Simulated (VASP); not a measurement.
Si: single point with r2SCAN

The system is Si.

```
Si
1.0
     0.00000    2.72210    2.72210
     2.72210    0.00000    2.72210
     2.72210    2.72210    0.00000
Si
2
Direct
  0.87500 0.87500 0.87500
  0.12500 0.12500 0.12500
```

| Quantity | Value |
| --- | --- |
| Program | VASP 6.6.1 |
| Task | single point |
| Functional | r2SCAN |
| Potentials or basis | VASP PAW PBE potentials, release 64 (Si) |
| Cutoff | 550 eV |
| k mesh | 13 × 13 × 13 |
| Occupations | fermi-dirac, width 0.08 eV |
| Spin | no spin polarisation |

```yaml
Pressure: -0.2 GPa
Band_gap_on_the_k_mesh: 0.81 eV (least direct gap 2.76 eV)
```

Levels at points of the mesh, in eV from the valence-band top:
```
           k point  band 1  band 2  band 3  band 4  band 5  band 6  band 7  band 8
(0.00, 0.00, 0.00)  -12.47    0.00    0.00    0.00    2.76    2.76    2.76    3.90
```

Run time: 2.1 min on 1 thread of Intel Xeon 8481C (shared host), peak memory 0.18 GiB.

Caveat: the PAW data sets were made with another functional, which shifts forces and pressure a little; an odd mesh through Γ misses points on the zone boundary, where band edges can lie.
